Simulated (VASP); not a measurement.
# Ge (Fd-3m) in VASP: single point with PBE

Aim: the single point of Ge with PBE.

All numbers are computed with VASP 6.6.1; they aren't measurements. Logs are shortened: lines on timing, memory, paths and dates and some standing lists are left out, and cuts for length are marked.

## (1) The cell of the first run

It takes space group Fd-3m (No. 227, cubic). Conventional cell: a = 5.761 Å, b = 5.761 Å, c = 5.761 Å, α = 90.00°, β = 90.00°, γ = 90.00°. Ge (site symmetry -43m) has 4 Ge at 2.49 Å within 3.3 Å.

## (2) Single point, PBE

File POSCAR:

```
Ge
1.0
    0.0000000000      2.8805272997      2.8805272997
    2.8805272997      0.0000000000      2.8805272997
    2.8805272997      2.8805272997      0.0000000000
Ge
2
Direct
    0.0000000000      0.0000000000      0.0000000000
    0.2500000000      0.2500000000      0.2500000000
```

File INCAR.step1:

```
SYSTEM = Ge
PREC = Accurate
ENCUT = 410
EDIFF = 1E-6
ISMEAR = 0
SIGMA = 0.1
LREAL = .False.
LASPH = .True.
NELM = 120
ALGO = Normal
ISIF = 2
LWAVE = .False.
LCHARG = .True.
GGA = PE
NBANDS = 21
GGA_COMPAT = .False.
NEDOS = 2001
LORBIT = 11
```

File KPOINTS.step1:

```
Automatic mesh
0
Gamma
  12 12 12
  0 0 0
```

File INCAR.step2:

```
SYSTEM = Ge
PREC = Accurate
ENCUT = 410
EDIFF = 1E-6
ISMEAR = -5
SIGMA = 0.1
LREAL = .False.
LASPH = .True.
NELM = 120
ALGO = Normal
ISIF = 2
LWAVE = .False.
LCHARG = .False.
GGA = PE
LORBIT = 11
NEDOS = 2001
ICHARG = 11
GGA_COMPAT = .False.
```

File KPOINTS.step2:

```
Automatic mesh
0
Gamma
  18 18 18
  0 0 0
```

Potentials or basis: VASP PAW PBE potentials, release 64 (Ge_d).

Started as:

```bash
$ cat potpaw_PBE.64/Ge_d/POTCAR > POTCAR
$ cp INCAR.step1 INCAR
$ cp KPOINTS.step1 KPOINTS
$ mpirun -np 1 vasp_std > vasp.out
$ cp INCAR.step2 INCAR
$ cp KPOINTS.step2 KPOINTS
$ mpirun -np 1 vasp_std > vasp.out
```

OUTCAR:

```text
SYSTEM = Ge
   PREC = Accurate
   ENCUT = 410
   EDIFF = 1E-6
   ISMEAR = -5
   LREAL = .False.
   LASPH = .True.
   NELM = 120
   ISIF = 2
   GGA = PE
   LORBIT = 11
   ICHARG = 11

 ion  position               nearest neighbor table
   1  0.000  0.000  0.000-   2 2.49   2 2.49   2 2.49   2 2.49
   2  0.250  0.250  0.250-   1 2.49   1 2.49   1 2.49   1 2.49

  LATTYP: Found a face centered cubic cell.
 ALAT       =     5.7610545994

  Lattice vectors:

 A1 = (   0.0000000000,   2.8805272997,   2.8805272997)
 A2 = (   2.8805272997,   0.0000000000,   2.8805272997)
 A3 = (   2.8805272997,   2.8805272997,   0.0000000000)

Analysis of symmetry for initial positions (statically):
=====================================================================
 Subroutine PRICEL returns:
 Original cell was already a primitive cell.

 Routine SETGRP: Setting up the symmetry group for a
 face centered cubic supercell.

 Subroutine GETGRP returns: Found 48 space group operations
 (whereof 24 operations were pure point group operations)
 out of a pool of 48 trial point group operations.

The static configuration has the point symmetry T_d .
 The point group associated with its full space group is O_h .

Analysis of symmetry for dynamics (positions and initial velocities):
=====================================================================
 Subroutine PRICEL returns:
 Original cell was already a primitive cell.

 Routine SETGRP: Setting up the symmetry group for a
 face centered cubic supercell.

 Subroutine GETGRP returns: Found 48 space group operations
 (whereof 24 operations were pure point group operations)
 out of a pool of 48 trial point group operations.

The dynamic configuration has the point symmetry T_d .
 The point group associated with its full space group is O_h .

 Subroutine INISYM returns: Found 48 space group operations
 (whereof 24 operations are pure point group operations),
 and found     1 'primitive' translations

----------------------------------------------------------------------------------------

                                     Primitive cell

  volume of cell :      47.8020

  direct lattice vectors                    reciprocal lattice vectors
     0.000000000  2.880527300  2.880527300    -0.173579330  0.173579330  0.173579330
     2.880527300  0.000000000  2.880527300     0.173579330 -0.173579330  0.173579330
     2.880527300  2.880527300  0.000000000     0.173579330  0.173579330 -0.173579330

  length of vectors
     4.073680774  4.073680774  4.073680774     0.300648219  0.300648219  0.300648219

  position of ions in fractional coordinates (direct lattice)
     0.000000000  0.000000000  0.000000000
     0.250000000  0.250000000  0.250000000

  ion indices of the primitive-cell ions
   primitive index   ion index
                 1           1
                 2           2

----------------------------------------------------------------------------------------

 KPOINTS: Automatic mesh

Automatic generation of k-mesh.
 Grid dimensions read from file:
 generate k-points for:   18   18   18

 Generating k-lattice:

  Cartesian coordinates                     Fractional coordinates (reciprocal lattice)
    -0.009643296  0.009643296  0.009643296     0.055555556  0.000000000  0.000000000
     0.009643296 -0.009643296  0.009643296     0.000000000  0.055555556  0.000000000
     0.009643296  0.009643296 -0.009643296     0.000000000  0.000000000  0.055555556

  Length of vectors
     0.016702679  0.016702679  0.016702679

  Shift w.r.t. Gamma in fractional coordinates (k-lattice)
     0.000000000  0.000000000  0.000000000

 TETIRR: Found    806 inequivalent tetrahedra from    34992

 Subroutine IBZKPT returns following result:
 ===========================================

 Found    195 irreducible k-points:

 Following reciprocal coordinates:
            Coordinates               Weight
  0.000000  0.000000  0.000000      1.000000
  0.055556  0.000000  0.000000      8.000000
  0.111111  0.000000  0.000000      8.000000
  0.166667  0.000000  0.000000      8.000000
  0.222222  0.000000  0.000000      8.000000
  0.277778  0.000000  0.000000      8.000000
[... 16 lines left out ...]
 -0.277778  0.055556  0.000000     24.000000
 -0.222222  0.055556  0.000000     24.000000
 [... further k-points ...]
   k-points           NKPTS =    195   k-points in BZ     NKDIM =    195   number of bands    NBANDS=     18
   number of dos      NEDOS =   2001   number of ions     NIONS =      2
   total plane-waves  NPLWV =  21952
   dimension x,y,z NGX =    28 NGY =   28 NGZ =   28
   dimension x,y,z NGXF=    56 NGYF=   56 NGZF=   56
   ions per type =               2
   NGX,Y,Z   is equivalent  to a cutoff of  11.43, 11.43, 11.43 a.u.
   NGXF,Y,Z  is equivalent  to a cutoff of  22.85, 22.85, 22.85 a.u.
 SYSTEM =  Ge
   PREC   = accura    normal or accurate (medium, high low for compatibility)
   ISTART =      0    job   : 0-new  1-cont  2-samecut
   ICHARG =     11    charge: 1-file 2-atom 10-const
   ISPIN  =      1    spin polarized calculation?
   LNONCOLLINEAR =      F non collinear calculations
   LSORBIT =      F    spin-orbit coupling
   LASPH  =      T    aspherical Exc in radial PAW
   ENCUT  =  410.0 eV  30.13 Ry    5.49 a.u.   6.73  6.73  6.73*2*pi/ulx,y,z
   NELM   =    120;   NELMIN=  2; NELMDL=  0     # of ELM steps
   EDIFF  = 0.1E-05   stopping-criterion for ELM
   LREAL  =      F    real-space projection
   EDIFFG = 0.1E-04   stopping-criterion for IOM
   NSW    =      0    number of steps for IOM
   IBRION =     -1    ionic relax: 0-MD 1-quasi-New 2-CG
   NFREE  =      0    steps in history (QN), initial steepest desc. (CG)
   ISIF   =      2    stress and relaxation
   ISYM   =      2    0-nonsym 1-usesym 2-fastsym
   POTIM  = 0.5000    time-step for ionic-motion
   TEBEG  =    0.0;   TEEND  =   0.0 temperature during run
   PSTRESS=    0.0 pullay stress
   NELECT =      28.0000    total number of electrons
   NUPDOWN=      -1.0000    fix difference up-down
   EMIN   =  10.00;   EMAX   =-10.00  energy-range for DOS
   EFERMI =   0.00;   METHOD = LEGACY
   ISMEAR =    -5;   SIGMA  =   0.10  broadening in eV -4-tet -1-fermi 0-gaus
   EFERMI_NEDOS =   21; number of points for ismear=-14 and -15
   IALGO  =     38    algorithm
   IMIX   =      4    mixing-type and parameters
     AMIX     =   0.40;   BMIX     =  1.00
     AMIX_MAG =   1.60;   BMIX_MAG =  1.00
  volume/ion in A,a.u.               =      23.90       161.29
  Fermi-wavevector in a.u.,A,eV,Ry     =   1.369763  2.588477 25.527950  1.876251
  Thomas-Fermi vector in A             =   2.495610
   LORBIT       =     11    0 simple, 1 ext, 2 COOP (PROOUT), +10 PAW based schemes
   GGA     = PE    functional components
   LHFCALC =     F    Hartree Fock is set to
   AEXX    =    0.0000 exact exchange contribution
   IVDW    =     0    specifies the selected vdW correction
   LEPSILON=     F    determine dielectric tensor
   LRPA    =     F    only Hartree local field effects (RPA)
 non-spin polarized calculation
 Fermi weights with tetrahedron method with Bloechl corrections
  energy-cutoff  :      410.00
  volume of cell :       47.80
 maximum number of plane-waves:       934

 number of electron      27.9999983 magnetization

 Free energy of the ion-electron system (eV)
  ---------------------------------------------------
  ext. energy  EPLUGINS =         0.00000000
  ---------------------------------------------------
  free energy    TOTEN  =        -9.03793943 eV

  energy without entropy =       -9.03793943  energy(sigma->0) =       -9.03793943

 E-fermi :   4.4735     XC(G=0):  -9.6701

 val. band max:        4.4738043472   @ k =   0.0000   0.0000   0.0000
 cond. band min:       4.4738059547   @ k =   0.0000   0.0000   0.0000
 fundamental gap:      0.0000016075
 Fermi energy:         4.4735388074

 k-point     1 :       0.0000    0.0000    0.0000
  band No.  band energies     occupation
      1     -20.2645      2.00000
      2     -20.2645      2.00000
      3     -20.2645      2.00000
      4     -20.2320      2.00000
      5     -20.2320      2.00000
      6     -20.0498      2.00000
[... 10 lines left out ...]
     17       7.0066      0.00000
     18       7.0066      0.00000

 k-point     2 :       0.0556    0.0000    0.0000
  band No.  band energies     occupation
      1     -20.2663      2.00000
      2     -20.2663      2.00000
      3     -20.2641      2.00000
      4     -20.2299      2.00000
      5     -20.2299      2.00000
      6     -20.0533      2.00000
[... 10 lines left out ...]
     17       7.1040      0.00000
     18       7.1422      0.00000

 k-point     3 :       0.1111    0.0000    0.0000
  band No.  band energies     occupation
      1     -20.2703      2.00000
      2     -20.2703      2.00000
      3     -20.2626      2.00000
      4     -20.2243      2.00000
      5     -20.2243      2.00000
      6     -20.0593      2.00000
[... 10 lines left out ...]
     17       7.3519      0.00000
     18       7.6313      0.00000

 k-point     4 :       0.1667    0.0000    0.0000
  band No.  band energies     occupation
      1     -20.2747      2.00000
      2     -20.2746      2.00000
      3     -20.2606      2.00000
      4     -20.2174      2.00000
      5     -20.2174      2.00000
      6     -20.0653      2.00000
[... 10 lines left out ...]
     17       7.6585      0.00000
     18       8.4144      0.00000

 k-point     5 :       0.2222    0.0000    0.0000
  band No.  band energies     occupation
      1     -20.2785      2.00000
      2     -20.2785      2.00000
      3     -20.2583      2.00000
      4     -20.2108      2.00000
      5     -20.2108      2.00000
      6     -20.0707      2.00000
[... 10 lines left out ...]
     17       7.9344      0.00000
     18       9.3274      0.00000

 k-point     6 :       0.2778    0.0000    0.0000
  band No.  band energies     occupation
      1     -20.2815      2.00000
      2     -20.2815      2.00000
      3     -20.2554      2.00000
      4     -20.2050      2.00000
      5     -20.2050      2.00000
      6     -20.0750      2.00000
[... 10 lines left out ...]
     17       8.1184      0.00000
     18      10.2920      0.00000

 k-point     7 :       0.3333    0.0000    0.0000
  band No.  band energies     occupation
      1     -20.2836      2.00000
      2     -20.2836      2.00000
      3     -20.2528      2.00000
      4     -20.2007      2.00000
      5     -20.2007      2.00000
      6     -20.0780      2.00000
[... 10 lines left out ...]
     17       8.2001      0.00000
     18      11.2247      0.00000

 k-point     8 :       0.3889    0.0000    0.0000
  band No.  band energies     occupation
      1     -20.2850      2.00000
      2     -20.2850      2.00000
      3     -20.2507      2.00000
      4     -20.1979      2.00000
      5     -20.1979      2.00000
      6     -20.0799      2.00000
[... 10 lines left out ...]
     17       8.2133      0.00000
     18      11.6425      0.00000
[... 229 lines left out ...]
     17       8.3383      0.00000
     18      11.7109      0.00000

 k-point    20 :      -0.4444    0.0556    0.0000
  band No.  band energies     occupation
      1     -20.2881      2.00000
      2     -20.2867      2.00000
      3     -20.2455      2.00000
      4     -20.1956      2.00000
      5     -20.1931      2.00000
      6     -20.0839      2.00000
[... 10 lines left out ...]
     17       8.2793      0.00000
     18      11.7249      0.00000

 k-point    21 :      -0.3889    0.0556    0.0000
  band No.  band energies     occupation
      1     -20.2868      2.00000
      2     -20.2868      2.00000
      3     -20.2469      2.00000
      4     -20.1981      2.00000
      5     -20.1932      2.00000
      6     -20.0849      2.00000
[... 10 lines left out ...]
     17       8.2413      0.00000
     18      11.6802      0.00000

 k-point    22 :      -0.3333    0.0556    0.0000
  band No.  band energies     occupation
      1     -20.2862      2.00000
      2     -20.2849      2.00000
      3     -20.2494      2.00000
      4     -20.2014      2.00000
      5     -20.1949      2.00000
      6     -20.0847      2.00000
[... 10 lines left out ...]
     17       8.3002      0.00000
     18      11.2568      0.00000

 k-point    23 :      -0.2778    0.0556    0.0000
  band No.  band energies     occupation
      1     -20.2847      2.00000
      2     -20.2823      2.00000
      3     -20.2527      2.00000
      4     -20.2055      2.00000
      5     -20.1985      2.00000
      6     -20.0827      2.00000
[... 10 lines left out ...]
     17       8.2907      0.00000
     18      10.4606      0.00000

 k-point    24 :      -0.2222    0.0556    0.0000
  band No.  band energies     occupation
      1     -20.2822      2.00000
      2     -20.2788      2.00000
      3     -20.2563      2.00000
      4     -20.2107      2.00000
      5     -20.2039      2.00000
      6     -20.0789      2.00000
[... 10 lines left out ...]
     17       8.1413      0.00000
     18       9.6407      0.00000

 [... further k-points ...]
[... 5 lines left out ...]
  --------------------------------------------------------------------------------------
  -------------------------------------------------------------------------------------
  Total       -0.1977777     -0.1977777     -0.1977777      0.0000000     -0.0000000      0.0000000
  in kB       -6.6289069     -6.6289069     -6.6289069      0.0000000     -0.0000000      0.0000000
  external PRESSURE =      -6.6289069 kB  Pullay stress =       0.0000000 kB

 VOLUME and BASIS-vectors are now :
 -----------------------------------------------------------------------------
  energy-cutoff  :      410.00
  volume of cell :       47.80
      direct lattice vectors                 reciprocal lattice vectors
     0.000000000  2.880527300  2.880527300    -0.173579330  0.173579330  0.173579330
     2.880527300  0.000000000  2.880527300     0.173579330 -0.173579330  0.173579330
     2.880527300  2.880527300  0.000000000     0.173579330  0.173579330 -0.173579330

 POSITION                                       TOTAL-FORCE (eV/Angst)
 -----------------------------------------------------------------------------------
      0.00000      0.00000      0.00000        -0.000000     -0.000000     -0.000000
      1.44026      1.44026      1.44026         0.000000      0.000000      0.000000
 -----------------------------------------------------------------------------------
    total drift:                                0.000000      0.000000      0.000000

  FREE ENERGIE OF THE ION-ELECTRON SYSTEM (eV)
  ---------------------------------------------------
  free  energy   TOTEN  =        -9.0379394257 eV

  energy  without entropy=       -9.0379394257  energy(sigma->0) =       -9.03793943

 total charge

# of ion       s       p       d       tot
------------------------------------------
    1        1.136   1.209  10.015  12.361
    2        1.136   1.209  10.015  12.361
--------------------------------------------------
tot          2.273   2.418  20.031  24.722
```

It took 2.1 min on 1 thread of Intel Xeon 8481C, shared host; peak memory 0.22 GiB.

Results:

- Valence electrons inside the program's atomic spheres: Ge 12.36
